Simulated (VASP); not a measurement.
# FeSi2 (P4/mmm) in VASP: further runs

FeSi2 is run at these levels: PBEsol; tasks: single point, relaxation of cell and atoms.

Everything below comes from runs of VASP 6.6.1. Logs are shortened: lines on timing, memory, paths and dates and some standing lists are left out, and cuts for length are marked.

### 1 The cell of the first run

Symmetry: P4/mmm, No. 123, tetragonal system. The conventional cell has a = 2.681 Å, b = 2.681 Å, c = 5.113 Å, α = 90.00°, β = 90.00°, γ = 90.00°. Within 3.1 Å of Fe (site symmetry 4/mmm) lie 8 Si at 2.35 Å and 4 Fe at 2.68 Å. Si (site symmetry 4mm) has 6 Si at 2.33 to 2.78 Å and 4 Fe at 2.35 Å within 3.1 Å.

### 2 Single point, PBEsol

INCAR reads:

```
PREC = Accurate
ENCUT = 520
EDIFF = 1E-6
ISMEAR = 0
SIGMA = 0.1
LREAL = F
LASPH = T
NELM = 80
ALGO = Normal
ISIF = 2
LWAVE = F
LCHARG = F
GGA = PS
NBANDS = 15
```

KPOINTS reads:

```
Automatic mesh
0
Gamma
  16 16 8
```

POSCAR reads:

```
FeSi2
1.0
    2.6814844541      0.0000000000      0.0000000000
    0.0000000000      2.6814844541      0.0000000000
    0.0000000000      0.0000000000      5.1126034760
Fe Si
1 2
Direct
    0.0000000000      0.0000000000      0.0000000000
    0.5000000000      0.5000000000      0.2717655269
    0.5000000000      0.5000000000      0.7282344731
```

Potentials or basis: VASP PAW PBE potentials, release 64 (Fe, Si).

Command:

```console
cat potpaw_PBE.64/Fe/POTCAR potpaw_PBE.64/Si/POTCAR > POTCAR
mpirun -np 1 vasp_std > vasp.out
```

OUTCAR:

```text
PREC = Accurate
   ENCUT = 520
   EDIFF = 1E-6
   ISMEAR = 0
   LREAL = F
   LASPH = T
   NELM = 80
   ISIF = 2
   GGA = PS

 ion  position               nearest neighbor table
   1  0.000  0.000  0.000-   2 2.35   3 2.35   2 2.35   3 2.35   2 2.35   3 2.35   2 2.35   3 2.35

   2  0.500  0.500  0.272-   3 2.33   1 2.35   1 2.35   1 2.35   1 2.35   3 2.78
   3  0.500  0.500  0.728-   2 2.33   1 2.35   1 2.35   1 2.35   1 2.35   2 2.78

  LATTYP: Found a simple tetragonal cell.
 ALAT       =     2.6814844541
 C/A-ratio  =     1.9066317793

  Lattice vectors:

 A1 = (   2.6814844541,   0.0000000000,   0.0000000000)
 A2 = (   0.0000000000,   2.6814844541,   0.0000000000)
 A3 = (   0.0000000000,   0.0000000000,   5.1126034760)

Analysis of symmetry for initial positions (statically):
=====================================================================
 Subroutine PRICEL returns:
 Original cell was already a primitive cell.

 Routine SETGRP: Setting up the symmetry group for a
 simple tetragonal supercell.

 Subroutine GETGRP returns: Found 16 space group operations
 (whereof 16 operations were pure point group operations)
 out of a pool of 16 trial point group operations.

The static configuration has the point symmetry D_4h.

Analysis of symmetry for dynamics (positions and initial velocities):
=====================================================================
 Subroutine PRICEL returns:
 Original cell was already a primitive cell.

 Routine SETGRP: Setting up the symmetry group for a
 simple tetragonal supercell.

 Subroutine GETGRP returns: Found 16 space group operations
 (whereof 16 operations were pure point group operations)
 out of a pool of 16 trial point group operations.

The dynamic configuration has the point symmetry D_4h.

 Subroutine INISYM returns: Found 16 space group operations
 (whereof 16 operations are pure point group operations),
 and found     1 'primitive' translations

----------------------------------------------------------------------------------------

                                     Primitive cell

  volume of cell :      36.7615

  direct lattice vectors                    reciprocal lattice vectors
     2.681484454  0.000000000  0.000000000     0.372927763  0.000000000  0.000000000
     0.000000000  2.681484454  0.000000000     0.000000000  0.372927763  0.000000000
     0.000000000  0.000000000  5.112603476     0.000000000  0.000000000  0.195595063

  length of vectors
     2.681484454  2.681484454  5.112603476     0.372927763  0.372927763  0.195595063

  position of ions in fractional coordinates (direct lattice)
     0.000000000  0.000000000  0.000000000
     0.500000000  0.500000000  0.271765527
     0.500000000  0.500000000  0.728234473

  ion indices of the primitive-cell ions
   primitive index   ion index
                 1           1
                 2           2
                 3           3

----------------------------------------------------------------------------------------

 KPOINTS: Automatic mesh

Automatic generation of k-mesh.
 Grid dimensions read from file:
 generate k-points for:   16   16    8

 Generating k-lattice:

  Cartesian coordinates                     Fractional coordinates (reciprocal lattice)
     0.023307985  0.000000000  0.000000000     0.062500000  0.000000000  0.000000000
     0.000000000  0.023307985  0.000000000     0.000000000  0.062500000  0.000000000
     0.000000000  0.000000000  0.024449383     0.000000000  0.000000000  0.125000000

  Length of vectors
     0.023307985  0.023307985  0.024449383

  Shift w.r.t. Gamma in fractional coordinates (k-lattice)
     0.000000000  0.000000000  0.000000000

 Subroutine IBZKPT returns following result:
 ===========================================

 Found    225 irreducible k-points:

 Following reciprocal coordinates:
            Coordinates               Weight
  0.000000  0.000000  0.000000      1.000000
  0.062500  0.000000  0.000000      4.000000
  0.125000  0.000000  0.000000      4.000000
  0.187500  0.000000  0.000000      4.000000
  0.250000  0.000000  0.000000      4.000000
  0.312500  0.000000  0.000000      4.000000
[... 16 lines left out ...]
  0.437500  0.125000  0.000000      8.000000
  0.500000  0.125000  0.000000      4.000000
 [... further k-points ...]
   k-points           NKPTS =    225   k-points in BZ     NKDIM =    225   number of bands    NBANDS=     15
   number of dos      NEDOS =    301   number of ions     NIONS =      3
   total plane-waves  NPLWV =  16000
   dimension x,y,z NGX =    20 NGY =   20 NGZ =   40
   dimension x,y,z NGXF=    40 NGYF=   40 NGZF=   80
   ions per type =               1   2
   NGX,Y,Z   is equivalent  to a cutoff of  12.40, 12.40, 13.01 a.u.
   NGXF,Y,Z  is equivalent  to a cutoff of  24.80, 24.80, 26.01 a.u.
 SYSTEM =  unknown system
   PREC   = accura    normal or accurate (medium, high low for compatibility)
   ISTART =      0    job   : 0-new  1-cont  2-samecut
   ICHARG =      2    charge: 1-file 2-atom 10-const
   ISPIN  =      1    spin polarized calculation?
   LNONCOLLINEAR =      F non collinear calculations
   LSORBIT =      F    spin-orbit coupling
   LASPH  =      T    aspherical Exc in radial PAW
   ENCUT  =  520.0 eV  38.22 Ry    6.18 a.u.   4.99  4.99  9.51*2*pi/ulx,y,z
   NELM   =     80;   NELMIN=  2; NELMDL= -5     # of ELM steps
   EDIFF  = 0.1E-05   stopping-criterion for ELM
   LREAL  =      F    real-space projection
   EDIFFG = 0.1E-04   stopping-criterion for IOM
   NSW    =      0    number of steps for IOM
   IBRION =     -1    ionic relax: 0-MD 1-quasi-New 2-CG
   NFREE  =      0    steps in history (QN), initial steepest desc. (CG)
   ISIF   =      2    stress and relaxation
   ISYM   =      2    0-nonsym 1-usesym 2-fastsym
   POTIM  = 0.5000    time-step for ionic-motion
   TEBEG  =    0.0;   TEEND  =   0.0 temperature during run
   PSTRESS=    0.0 pullay stress
   NELECT =      16.0000    total number of electrons
   NUPDOWN=      -1.0000    fix difference up-down
   EMIN   =  10.00;   EMAX   =-10.00  energy-range for DOS
   EFERMI =   0.00;   METHOD = LEGACY
   ISMEAR =     0;   SIGMA  =   0.10  broadening in eV -4-tet -1-fermi 0-gaus
   EFERMI_NEDOS =   21; number of points for ismear=-14 and -15
   IALGO  =     38    algorithm
   IMIX   =      4    mixing-type and parameters
     AMIX     =   0.40;   BMIX     =  1.00
     AMIX_MAG =   1.60;   BMIX_MAG =  1.00
  volume/ion in A,a.u.               =      12.25        82.69
  Fermi-wavevector in a.u.,A,eV,Ry     =   1.240654  2.344496 20.942384  1.539222
  Thomas-Fermi vector in A             =   2.375085
   LORBIT       =      0    0 simple, 1 ext, 2 COOP (PROOUT), +10 PAW based schemes
   GGA     = PS    functional components
   LHFCALC =     F    Hartree Fock is set to
   AEXX    =    0.0000 exact exchange contribution
   IVDW    =     0    specifies the selected vdW correction
   LEPSILON=     F    determine dielectric tensor
   LRPA    =     F    only Hartree local field effects (RPA)
 non-spin polarized calculation
 Gauss-broadening in eV      SIGMA  =   0.10
  energy-cutoff  :      520.00
  volume of cell :       36.76
 maximum number of plane-waves:      1008
 NGX is ok and might be reduce to    20

 number of electron      16.0000000 magnetization

 Free energy of the ion-electron system (eV)
  ---------------------------------------------------
  ext. energy  EPLUGINS =         0.00000000
  ---------------------------------------------------
  free energy    TOTEN  =       -21.95411061 eV

  energy without entropy =      -21.94895963  energy(sigma->0) =      -21.95153512

 E-fermi :   9.9842     XC(G=0): -12.1023

 val. band max:        9.9783926293   @ k =   0.4375   0.2500   0.0000
 cond. band min:      10.0016684141   @ k =   0.5000   0.2500   0.0000
 fundamental gap:      0.0232757848
 Fermi energy:         9.9841792433

 k-point     1 :       0.0000    0.0000    0.0000
  band No.  band energies     occupation
      1      -4.0083      2.00000
      2       0.7978      2.00000
      3       1.9723      2.00000
      4       6.3802      2.00000
      5       8.3181      2.00000
      6       8.4721      2.00000
      7       8.4721      2.00000
      8       9.3510      2.00000
      9      14.5633      0.00000
     10      14.5633      0.00000
     11      16.5430      0.00000
     12      17.1204      0.00000
     13      17.9961      0.00000
     14      18.1761      0.00000
     15      19.6321      0.00000

 k-point     2 :       0.0625    0.0000    0.0000
  band No.  band energies     occupation
      1      -3.9285      2.00000
      2       0.8537      2.00000
      3       2.0490      2.00000
      4       6.3797      2.00000
      5       8.3147      2.00000
      6       8.4014      2.00000
      7       8.4871      2.00000
      8       9.2781      2.00000
      9      13.6776      0.00000
     10      14.6754      0.00000
     11      16.6357      0.00000
     12      17.4333      0.00000
     13      17.5306      0.00000
     14      18.4399      0.00000
     15      19.6563      0.00000

 k-point     3 :       0.1250    0.0000    0.0000
  band No.  band energies     occupation
      1      -3.6902      2.00000
      2       1.0191      2.00000
      3       2.2770      2.00000
      4       6.3507      2.00000
      5       8.2001      2.00000
      6       8.2838      2.00000
      7       8.5302      2.00000
      8       9.0826      2.00000
      9      12.2348      0.00000
     10      14.9929      0.00000
     11      16.1802      0.00000
     12      16.9335      0.00000
     13      17.6324      0.00000
     14      18.7254      0.00000
     15      19.7278      0.00000

 k-point     4 :       0.1875    0.0000    0.0000
  band No.  band energies     occupation
      1      -3.2971      2.00000
      2       1.2867      2.00000
      3       2.6496      2.00000
      4       6.1888      2.00000
      5       7.8944      2.00000
      6       8.1648      2.00000
      7       8.5957      2.00000
      8       8.8168      2.00000
      9      11.0093      0.00000
     10      14.9304      0.00000
     11      15.4745      0.00000
     12      16.9530      0.00000
     13      17.3684      0.00000
     14      17.9131      0.00000
     15      19.8433      0.00000
[... 307 lines left out ...]
 k-point    22 :       0.3750    0.1250    0.0000
  band No.  band energies     occupation
      1      -1.0097      2.00000
      2       2.7209      2.00000
      3       3.8867      2.00000
      4       4.6150      2.00000
      5       6.4995      2.00000
      6       7.5828      2.00000
      7       7.9569      2.00000
      8       9.0741      2.00000
      9      10.0352      0.47066
     10      12.1710      0.00000
     11      13.3447      0.00000
     12      14.6373      0.00000
     13      17.9521      0.00000
     14      19.5100      0.00000
     15      19.9237      0.00000

 k-point    23 :       0.4375    0.1250    0.0000
  band No.  band energies     occupation
      1      -0.2076      2.00000
      2       2.8424      2.00000
      3       3.0830      2.00000
      4       5.1683      2.00000
      5       6.1680      2.00000
      6       7.2480      2.00000
      7       8.0065      2.00000
      8       9.1685      2.00000
      9      10.0595      0.28663
     10      11.6546      0.00000
     11      12.6109      0.00000
     12      15.0985      0.00000
     13      18.1752      0.00000
     14      19.1039      0.00000
     15      20.7406      0.00000

 k-point    24 :       0.5000    0.1250    0.0000
  band No.  band energies     occupation
      1       0.2508      2.00000
      2       2.2938      2.00000
      3       3.2330      2.00000
      4       5.4332      2.00000
      5       6.0298      2.00000
      6       7.0664      2.00000
      7       8.0320      2.00000
      8       9.2052      2.00000
      9      10.0753      0.19747
     10      11.4748      0.00000
     11      12.3529      0.00000
     12      15.2987      0.00000
     13      18.2657      0.00000
     14      18.8799      0.00000
     15      20.8718      0.00000

 [... further k-points ...]
[... 5 lines left out ...]
  --------------------------------------------------------------------------------------
  -------------------------------------------------------------------------------------
  Total       -0.1268269     -0.1268269     -0.1143650      0.0000000      0.0000000     -0.0000000
  in kB       -5.5275048     -5.5275048     -4.9843808      0.0000000      0.0000000     -0.0000000
  external PRESSURE =      -5.3464635 kB  Pullay stress =       0.0000000 kB

 VOLUME and BASIS-vectors are now :
 -----------------------------------------------------------------------------
  energy-cutoff  :      520.00
  volume of cell :       36.76
      direct lattice vectors                 reciprocal lattice vectors
     2.681484454  0.000000000  0.000000000     0.372927763  0.000000000  0.000000000
     0.000000000  2.681484454  0.000000000     0.000000000  0.372927763  0.000000000
     0.000000000  0.000000000  5.112603476     0.000000000  0.000000000  0.195595063

 POSITION                                       TOTAL-FORCE (eV/Angst)
 -----------------------------------------------------------------------------------
      0.00000      0.00000      0.00000        -0.000000     -0.000000      0.000000
      1.34074      1.34074      1.38943         0.000000     -0.000000      0.019523
      1.34074      1.34074      3.72317         0.000000      0.000000     -0.019523
 -----------------------------------------------------------------------------------
    total drift:                               -0.000000      0.000000      0.000000

  FREE ENERGIE OF THE ION-ELECTRON SYSTEM (eV)
  ---------------------------------------------------
  free  energy   TOTEN  =       -21.9541106095 eV

  energy  without entropy=      -21.9489596307  energy(sigma->0) =      -21.95153512
```

Run time: 2.7 min. Hardware: 1 thread of Intel Xeon 8259CL, shared host; peak memory 0.24 GiB.

What came out:

| Property | Result |
| --- | --- |
| Free energy | -21.9541 eV |
| Pressure | -0.5 GPa |
| Largest force | 0.020 eV/Å |
| Band gap on the k mesh | zero (bands 8 and 9 overlap by 0.37 eV) |

Forces on the atoms (eV/Å):
```
Fe   0.000  0.000  0.000
Si   0.000  0.000  0.020
Si   0.000  0.000 -0.020
```

Caveat: the PAW data sets were made with another functional, which shifts forces and pressure a little; the run has no spin polarisation.

(Continued in part 2 of 2.)

The gap in the log of VASP goes by the Fermi energy; the results here count the filled bands.